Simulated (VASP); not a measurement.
# Be (I4/mmm) in VASP: electric field gradients with PBE

Aim: the electric field gradients of Be with PBE.

All numbers are computed with VASP 6.6.1; they aren't measurements. Logs are shortened: lines on timing, memory, paths and dates and some standing lists are left out, and cuts for length are marked.

**1. The cell of the first run**

Symmetry: I4/mmm, No. 139, tetragonal system. The conventional cell has a = 2.244 Å, b = 2.244 Å, c = 3.126 Å, α = 90.00°, β = 90.00°, γ = 90.00°. Be (site symmetry 4/mmm) has 12 Be at 2.23 to 2.24 Å within 2.9 Å.

**2. Electric field gradients, PBE (z stretched by -1 % at fixed volume)**

File INCAR:

```
ALGO     = Normal         # electronic algorithm
EDIFF    = 1E-8           # SCF threshold, eV
ENCUT    = 520            # plane-wave cutoff, eV
GGA      = PE             # functional
GGA_COMPAT= False        
ISIF     = 2              # what is computed and relaxed
ISMEAR   = -1             # smearing method
LASPH    = True           # aspherical terms in the spheres
LCHARG   = False          # write CHGCAR
LEFG     = True         
LREAL    = False          # projectors in reciprocal space
LWAVE    = False          # write WAVECAR
NBANDS   = 7              # bands
NELM     = 120            # most SCF steps
PREC     = Accurate       # precision mode
SIGMA    = 0.08           # smearing width, eV
```

File KPOINTS:

```
k-points
0
Gamma
  20 20 20
```

File POSCAR:

```
Be
1.0
    0.0000000000      1.5869014314      1.5631575183
    1.5869014314      0.0000000000      1.5631575183
    1.5869014314      1.5869014314      0.0000000000
Be
1
Direct
    0.0000000000      0.0000000000      0.0000000000
```

Potentials or basis: VASP PAW PBE potentials, release 64 (Be).

The run is started by

```bash
cat potpaw_PBE.64/Be/POTCAR > POTCAR
mpirun -np 1 vasp_std > vasp.out
```

OUTCAR:

```text
EDIFF = 1E-8
   ENCUT = 520
   GGA = PE
   ISIF = 2
   ISMEAR = -1
   LASPH = True
   LREAL = False
   NELM = 120
   PREC = Accurate

 ion  position               nearest neighbor table
   1  0.000  0.000  0.000-

  LATTYP: Found a body centered tetragonal cell.
 ALAT       =     2.2442175264
 C/A-ratio  =     1.3930534807

  Lattice vectors:

 A1 = (   0.0000000000,  -1.5869014314,  -1.5631575183)
 A2 = (   0.0000000000,   1.5869014314,  -1.5631575183)
 A3 = (   1.5869014314,   0.0000000000,   1.5631575183)

Analysis of symmetry for initial positions (statically):
=====================================================================
 Subroutine PRICEL returns:
 Original cell was already a primitive cell.

 Routine SETGRP: Setting up the symmetry group for a
 body centered tetragonal supercell.

 Subroutine GETGRP returns: Found 16 space group operations
 (whereof 16 operations were pure point group operations)
 out of a pool of 16 trial point group operations.

The static configuration has the point symmetry D_4h.

Analysis of symmetry for dynamics (positions and initial velocities):
=====================================================================
 Subroutine PRICEL returns:
 Original cell was already a primitive cell.

 Routine SETGRP: Setting up the symmetry group for a
 body centered tetragonal supercell.

 Subroutine GETGRP returns: Found 16 space group operations
 (whereof 16 operations were pure point group operations)
 out of a pool of 16 trial point group operations.

The dynamic configuration has the point symmetry D_4h.

 Subroutine INISYM returns: Found 16 space group operations
 (whereof 16 operations are pure point group operations),
 and found     1 'primitive' translations

----------------------------------------------------------------------------------------

                                     Primitive cell

  volume of cell :       7.8729

  direct lattice vectors                    reciprocal lattice vectors
     0.000000000  1.586901431  1.563157518    -0.315079431  0.315079431  0.319865397
     1.586901431  0.000000000  1.563157518     0.315079431 -0.315079431  0.319865397
     1.586901431  1.586901431  0.000000000     0.315079431  0.315079431 -0.319865397

  length of vectors
     2.227491320  2.227491320  2.244217526     0.548510682  0.548510682  0.548510682

  position of ions in fractional coordinates (direct lattice)
     0.000000000  0.000000000  0.000000000

  ion indices of the primitive-cell ions
   primitive index   ion index
                 1           1

----------------------------------------------------------------------------------------

 KPOINTS: k-points

Automatic generation of k-mesh.
 Grid dimensions read from file:
 generate k-points for:   20   20   20

 Generating k-lattice:

  Cartesian coordinates                     Fractional coordinates (reciprocal lattice)
    -0.015753972  0.015753972  0.015993270     0.050000000  0.000000000  0.000000000
     0.015753972 -0.015753972  0.015993270     0.000000000  0.050000000  0.000000000
     0.015753972  0.015753972 -0.015993270    -0.000000000 -0.000000000  0.050000000

  Length of vectors
     0.027425534  0.027425534  0.027425534

  Shift w.r.t. Gamma in fractional coordinates (k-lattice)
     0.000000000  0.000000000  0.000000000

 Subroutine IBZKPT returns following result:
 ===========================================

 Found    641 irreducible k-points:

 Following reciprocal coordinates:
            Coordinates               Weight
  0.000000  0.000000  0.000000      1.000000
  0.050000  0.000000  0.000000      8.000000
  0.100000  0.000000  0.000000      8.000000
  0.150000  0.000000  0.000000      8.000000
  0.200000  0.000000  0.000000      8.000000
  0.250000  0.000000  0.000000      8.000000
[... 16 lines left out ...]
 -0.400000  0.050000  0.000000      8.000000
 -0.350000  0.050000  0.000000      8.000000
 [... further k-points ...]
   k-points           NKPTS =    641   k-points in BZ     NKDIM =    641   number of bands    NBANDS=      7
   number of dos      NEDOS =    301   number of ions     NIONS =      1
   total plane-waves  NPLWV =   5832
   dimension x,y,z NGX =    18 NGY =   18 NGZ =   18
   dimension x,y,z NGXF=    36 NGYF=   36 NGZF=   36
   ions per type =               1
   NGX,Y,Z   is equivalent  to a cutoff of  13.43, 13.43, 13.33 a.u.
   NGXF,Y,Z  is equivalent  to a cutoff of  26.87, 26.87, 26.67 a.u.
 SYSTEM =  unknown system
   PREC   = accura    normal or accurate (medium, high low for compatibility)
   ISTART =      0    job   : 0-new  1-cont  2-samecut
   ICHARG =      2    charge: 1-file 2-atom 10-const
   ISPIN  =      1    spin polarized calculation?
   LNONCOLLINEAR =      F non collinear calculations
   LSORBIT =      F    spin-orbit coupling
   LASPH  =      T    aspherical Exc in radial PAW
   ENCUT  =  520.0 eV  38.22 Ry    6.18 a.u.   4.14  4.14  4.17*2*pi/ulx,y,z
   NELM   =    120;   NELMIN=  2; NELMDL= -5     # of ELM steps
   EDIFF  = 0.1E-07   stopping-criterion for ELM
   LREAL  =      F    real-space projection
   EDIFFG = 0.1E-06   stopping-criterion for IOM
   NSW    =      0    number of steps for IOM
   IBRION =     -1    ionic relax: 0-MD 1-quasi-New 2-CG
   NFREE  =      0    steps in history (QN), initial steepest desc. (CG)
   ISIF   =      2    stress and relaxation
   ISYM   =      2    0-nonsym 1-usesym 2-fastsym
   POTIM  = 0.5000    time-step for ionic-motion
   TEBEG  =    0.0;   TEEND  =   0.0 temperature during run
   PSTRESS=    0.0 pullay stress
   NELECT =       2.0000    total number of electrons
   NUPDOWN=      -1.0000    fix difference up-down
   EMIN   =  10.00;   EMAX   =-10.00  energy-range for DOS
   EFERMI =   0.00;   METHOD = LEGACY
   ISMEAR =    -1;   SIGMA  =   0.08  broadening in eV -4-tet -1-fermi 0-gaus
   EFERMI_NEDOS =   21; number of points for ismear=-14 and -15
   IALGO  =     38    algorithm
   IMIX   =      4    mixing-type and parameters
     AMIX     =   0.40;   BMIX     =  1.00
     AMIX_MAG =   1.60;   BMIX_MAG =  1.00
  volume/ion in A,a.u.               =       7.87        53.13
  Fermi-wavevector in a.u.,A,eV,Ry     =   1.036829  1.959323 14.626468  1.075015
  Thomas-Fermi vector in A             =   2.171239
   LORBIT       =      0    0 simple, 1 ext, 2 COOP (PROOUT), +10 PAW based schemes
   GGA     = PE    functional components
   LHFCALC =     F    Hartree Fock is set to
   AEXX    =    0.0000 exact exchange contribution
   IVDW    =     0    specifies the selected vdW correction
   LEPSILON=     F    determine dielectric tensor
   LRPA    =     F    only Hartree local field effects (RPA)
 non-spin polarized calculation
  energy-cutoff  :      520.00
  volume of cell :        7.87
 maximum number of plane-waves:       222
 NGX is ok and might be reduce to    18
   NGX =  9   NGY =  9   NGZ =  9

 number of electron       2.0000000 magnetization

 Free energy of the ion-electron system (eV)
  ---------------------------------------------------
  ext. energy  EPLUGINS =         0.00000000
  ---------------------------------------------------
  free energy    TOTEN  =        -3.68660776 eV

  energy without entropy =       -3.68427090  energy(sigma->0) =       -3.68543933

 E-fermi :   7.5428     XC(G=0): -10.6240

 val. band max:        7.4408037723   @ k =  -0.3000   0.4500   0.2500
 cond. band min:       7.5610333729   @ k =  -0.3000   0.4500   0.1500
 fundamental gap:      0.1202296007
 Fermi energy:         7.5427595199

 k-point     1 :       0.0000    0.0000    0.0000
  band No.  band energies     occupation
      1      -4.3186      2.00000
      2      26.9851      0.00000
      3      27.0084      0.00000
      4      27.0084      0.00000
      5      36.6331      0.00000
      6      36.6331      0.00000
      7      36.7697      0.00000

 k-point     2 :       0.0500    0.0000    0.0000
  band No.  band energies     occupation
      1      -4.2356      2.00000
      2      26.3299      0.00000
      3      26.8550      0.00000
      4      26.8593      0.00000
      5      35.6416      0.00000
      6      36.9129      0.00000
      7      36.9966      0.00000

 k-point     3 :       0.1000    0.0000    0.0000
  band No.  band energies     occupation
      1      -3.9868      2.00000
      2      24.5166      0.00000
      3      26.4564      0.00000
      4      26.5092      0.00000
      5      34.9204      0.00000
      6      37.6163      0.00000
      7      37.7074      0.00000

 k-point     4 :       0.1500    0.0000    0.0000
  band No.  band energies     occupation
      1      -3.5723      2.00000
      2      22.0619      0.00000
      3      25.9373      0.00000
      4      26.0521      0.00000
      5      34.9373      0.00000
      6      38.2657      0.00000
      7      38.4744      0.00000

 k-point     5 :       0.2000    0.0000    0.0000
  band No.  band energies     occupation
      1      -2.9930      2.00000
      2      19.3947      0.00000
      3      25.4040      0.00000
      4      25.5836      0.00000
      5      35.4075      0.00000
      6      38.0535      0.00000
      7      38.5049      0.00000
[... 161 lines left out ...]
 k-point    22 :      -0.4500    0.0500    0.0000
  band No.  band energies     occupation
      1       2.1270      2.00000
      2       7.9231      0.01709
      3      23.7397      0.00000
      4      23.7625      0.00000
      5      32.3206      0.00000
      6      33.9057      0.00000
      7      38.0763      0.00000

 k-point    23 :      -0.4000    0.0500    0.0000
  band No.  band energies     occupation
      1       1.2101      2.00000
      2       9.2895      0.00000
      3      23.5999      0.00000
      4      24.0959      0.00000
      5      32.7867      0.00000
      6      34.0090      0.00000
      7      38.3907      0.00000

 k-point    24 :      -0.3500    0.0500    0.0000
  band No.  band energies     occupation
      1       0.1016      2.00000
      2      11.2227      0.00000
      3      23.5501      0.00000
      4      24.5214      0.00000
      5      33.4984      0.00000
      6      34.4266      0.00000
      7      38.5598      0.00000

 [... further k-points ...]
[... 5 lines left out ...]
  --------------------------------------------------------------------------------------
  -------------------------------------------------------------------------------------
  Total       -0.0121836     -0.0121836      0.0481293      0.0000000      0.0000000      0.0000000
  in kB       -2.4794399     -2.4794399      9.7946203      0.0000000      0.0000000      0.0000000
  external PRESSURE =       1.6119135 kB  Pullay stress =       0.0000000 kB

 VOLUME and BASIS-vectors are now :
 -----------------------------------------------------------------------------
  energy-cutoff  :      520.00
  volume of cell :        7.87
      direct lattice vectors                 reciprocal lattice vectors
     0.000000000  1.586901431  1.563157518    -0.315079431  0.315079431  0.319865397
     1.586901431  0.000000000  1.563157518     0.315079431 -0.315079431  0.319865397
     1.586901431  1.586901431  0.000000000     0.315079431  0.315079431 -0.319865397

 POSITION                                       TOTAL-FORCE (eV/Angst)
 -----------------------------------------------------------------------------------
      0.00000      0.00000      0.00000         0.000000      0.000000      0.000000
 -----------------------------------------------------------------------------------
    total drift:                               -0.000000      0.000000      0.000000

  FREE ENERGIE OF THE ION-ELECTRON SYSTEM (eV)
  ---------------------------------------------------
  free  energy   TOTEN  =        -3.6866077632 eV

  energy  without entropy=       -3.6842709041  energy(sigma->0) =       -3.68543933

 Electric field gradients (V/A^2)
---------------------------------------------------------------------
 ion       V_xx      V_yy      V_zz      V_xy      V_xz      V_yz
---------------------------------------------------------------------
   1      -0.039    -0.039     0.077     0.000     0.000     0.000
---------------------------------------------------------------------

 Electric field gradients after diagonalization (V/A^2)
 (convention: |V_zz| > |V_xx| > |V_yy|)
----------------------------------------------------------------------
 ion       V_xx      V_yy      V_zz     asymmetry (V_yy - V_xx)/ V_zz
----------------------------------------------------------------------
   1      -0.039    -0.039     0.077       0.000
----------------------------------------------------------------------

           NMR quadrupolar parameters

 Cq : quadrupolar parameter    Cq=e*Q*V_zz/h
 eta: asymmetry parameters     (V_yy - V_xx)/ V_zz
 Q  : nuclear electric quadrupole moment in mb (millibarn)
----------------------------------------------------------------------
 ion       Cq(MHz)       eta       Q (mb)
----------------------------------------------------------------------
   1       0.000       0.000       1.000
----------------------------------------------------------------------
```

It took 65 s on 1 thread of Intel Xeon 8481C, shared host; peak memory 0.14 GiB.

What came out:

| Item | Value |
| --- | --- |
| Free energy | -3.6866 eV |
| Pressure | 0.2 GPa |
| Band gap on the k mesh | zero (bands 1 and 2 overlap by 1.07 eV) |
| Largest electric field gradient by atom | Be +0.08 V/Å² |

Levels at points of the mesh, in eV from the Fermi level:
| k point | band 1 | band 2 | band 3 | band 4 | band 5 | band 6 |
| --- | --- | --- | --- | --- | --- | --- |
| (0.00, 0.00, 0.00) | -11.86 | 19.44 | 19.47 | 19.47 | 29.09 | 29.09 |
| (0.50, 0.00, 0.00) | -5.28 | 0.03 | 16.30 | 16.73 | 25.98 | 26.56 |
| (0.50, 0.50, 0.00) | -2.43 | 4.14 | 9.29 | 9.29 | 14.94 | 22.52 |
| (0.50, 0.00, 0.50) | -2.76 | 3.71 | 9.60 | 9.76 | 15.32 | 22.91 |

Caveat: without QUAD_EFG the Cq values of the log hold for a quadrupole moment of 1 mb, not for the nuclei.

The gap in the log of VASP goes by the Fermi energy; the results here count the filled bands.